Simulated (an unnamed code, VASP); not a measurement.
# MgSe in VASP and in the unnamed code

```
CELL_PARAMETERS angstrom
0.00000 2.69586 2.69586
2.69586 0.00000 2.69586
2.69586 2.69586 0.00000
ATOMIC_POSITIONS crystal
Mg 0.00000 0.00000 0.00000
Se 0.50000 0.50000 0.50000
```

Alike in both runs: functional LDA; k mesh 8 × 8 × 8; occupations gaussian, width 0.02 eV; no spin polarisation.

The unnamed code relaxed the structure, and its values are those at the end. VASP's run is a single point on that final structure, the one shown.

```csv
,VASP,unnamed code
version,VASP 6.6.1,unnamed code
potentials or method,"VASP PAW LDA potentials, release 64 (Mg, Se), cutoff 600 eV","scalar-relativistic, plane waves, PAW"
valence electrons in the cell,8,26
```

VASP gave:

| Quantity | Value |
| --- | --- |
| gap on the k mesh at the Fermi level (eV) | 1.70 |
| least direct gap on the mesh (eV) | 2.62 |
| pressure (GPa) | -0.3 |

Question: Estimate the unnamed code's values.

Answer: gap on the k mesh at the Fermi level (eV): 1.72; least direct gap on the mesh (eV): 2.60; pressure (GPa): 0.0.

LDA's correlation is that of Perdew and Zunger in VASP and of Perdew and Wang (1992) in the unnamed code. VASP's potentials hold 8 valence electrons a cell and the unnamed code's 26, so a difference there can come from the potentials and not from the codes.

Run times:

|  | VASP | unnamed code |
| --- | --- | --- |
| wall time | not given | 1.9 s |
| run on | 1 core | 4 threads |
| processor | Intel Xeon 8259CL | Intel Xeon Platinum 8375C (Ice Lake) |
| launch command | `mpirun -np 1 vasp_std > vasp.out` | `dft run input.yaml --threads 4 --pin off --max-ram 10240MiB --backend cpu --events-out ev --progress --plain --runs-dir out` |

Each time is that of a single run on a shared host, so it is rough. The unnamed code's time covers its whole relaxation, of 5 steps. The unnamed code was a development build. These times show the scale of the cost.
